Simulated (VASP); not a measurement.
# WS2: relaxation of cell and atoms with PBE+D4

Crystal: WS2.

```
CELL_PARAMETERS angstrom
3.15415 0.00000 0.00000
-1.57707 2.73157 0.00000
0.00000 0.00000 12.14324
ATOMIC_POSITIONS crystal
W 0.33333 0.66667 0.25000
W 0.66667 0.33333 0.75000
S 0.66667 0.33333 0.37967
S 0.66667 0.33333 0.12033
S 0.33333 0.66667 0.87967
S 0.33333 0.66667 0.62033
```

* Program: VASP 6.6.1
* Task: relaxation of cell and atoms
* Functional: PBE
* Dispersion: D4
* Potentials or basis: VASP PAW PBE potentials, release 64 (W_sv, S)
* Cutoff: 600 eV
* k mesh: 12 × 12 × 2
* Occupations: fermi-dirac, width 0.02 eV
* Spin: no spin polarisation
* Dipole correction: no
* Further INCAR settings: ALGO = Normal; EDIFF = 1e-07; IBRION = 2; EDIFFG = -0.005; NSW = 80; ISIF = 3

```
Relaxed volume                        : 17.54 Å³/atom
Relaxed cell                          : a = 3.156 Å, b = 3.156 Å, c = 12.204 Å, α = 90.00°, β = 90.00°, γ = 120.00°
Space group after relaxing (to 0.1 Å) : P6_3/mmc (No. 194)
Energy gained by relaxing             : 0.1 meV/atom
Ionic steps                           : 10
Pressure after relaxing               : 0.0 GPa
Band gap on the k mesh                : 0.93 eV (least direct gap 1.83 eV)
Dispersion energy per atom            : -0.448 eV
```

The path:
```
step  energy change (eV)  largest force (eV/Å)  pressure (GPa)  volume (Å³)
   1              0.0000                0.0022            0.26       104.62
   2              0.0002                0.0753           -0.42       105.05
   3             -0.0001                0.0314            0.00       104.79
   4             -0.0003                0.0223           -0.01       104.88
   5             -0.0003                0.0019           -0.04       105.13
   6             -0.0004                0.0020            0.00       105.16
   7             -0.0005                0.0024            0.06       105.23
   8             -0.0005                0.0024            0.06       105.22
   9             -0.0004                0.0102           -0.05       105.30
  10             -0.0005                0.0008            0.03       105.24
```

Final structure:
```
CELL_PARAMETERS angstrom
3.15561 0.00000 0.00000
-1.57781 2.73284 0.00000
0.00000 0.00000 12.20375
ATOMIC_POSITIONS crystal
W 0.33333 0.66667 0.25000
W 0.66667 0.33333 0.75000
S 0.66667 0.33333 0.37904
S 0.66667 0.33333 0.12096
S 0.33333 0.66667 0.87904
S 0.33333 0.66667 0.62096
```

Levels at points of the mesh, in eV from the valence-band top:
```
           k point  band 23  band 24  band 25  band 26  band 27  band 28  band 29  band 30
(0.00, 0.00, 0.00)    -2.19    -1.45    -1.26     0.00     2.28     2.28     2.29     2.30
(0.50, 0.00, 0.00)    -2.00    -1.77    -1.75    -1.54     2.30     2.35     2.57     2.89
(0.00, 0.00, 0.50)    -2.22    -2.22    -0.31    -0.31     2.27     2.27     2.27     2.27
(0.50, 0.00, 0.50)    -1.88    -1.88    -1.63    -1.63     2.32     2.32     2.76     2.76
```

Run time: 14 min on 1 thread of Intel Xeon 8481C, with other jobs on the host, peak memory 0.36 GiB.

Caveat: spin-orbit coupling is left out, which moves the levels of the heavy elements. A k mesh can miss the band edges.
